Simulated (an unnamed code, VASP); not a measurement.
# One calculation of CsBr, two programs

```
Cs Br
1.0
     4.14868   -0.25716   -0.25716
    -0.25716    4.14868   -0.25716
    -0.25716   -0.25716    4.14868
Cs Br
1 1
Cartesian
  -0.0294 -0.0294 -0.0294
  1.8466 1.8466 1.8466
```

Alike in both runs: task single point; functional PBE; k mesh 6 × 6 × 6; occupations gaussian, width 0.02 eV; no spin polarisation.

|  | VASP | unnamed code |
| --- | --- | --- |
| version | VASP 6.6.1 | unnamed code |
| potentials or method | VASP PAW PBE potentials, release 64 (Cs_sv, Br), cutoff 520 eV | scalar-relativistic, plane waves, PAW |
| valence electrons in the cell | 16 | 16 |

|  | VASP | unnamed code | unnamed code less VASP |
| --- | --- | --- | --- |
| gap on the k mesh at the Fermi level (eV) | 4.26 | 4.29 | +0.024 |
| least direct gap on the mesh (eV) | 4.26 | 4.29 | +0.024 |
| pressure (GPa) | 6.2 | 6.0 | -0.15 |
| traceless stress, the component that is largest in VASP (GPa) | 4.31 | 4.22 | -0.096 |
| rms of the force components (eV/Å) | 0.379 | 0.371 | -0.0084 |

Atom by atom the forces differ by 0.008 eV/Å (rms over components). The functional is the same, so the differences come from potentials, cutoffs and numerics.

Spin-orbit coupling is off throughout.

How long it took:

- unnamed code: 6.8 s of wall time on 1 thread (processor not recorded), started by `dft run input.yaml --threads 1 --pin off --max-ram 1331MiB --backend cpu --events-out ev --progress --plain --runs-dir out`.

Each run was timed once on a host shared with other jobs, which can slow it. A run may also have computed things that aren't shown. The unnamed code was a development build. These times show the scale of the cost.
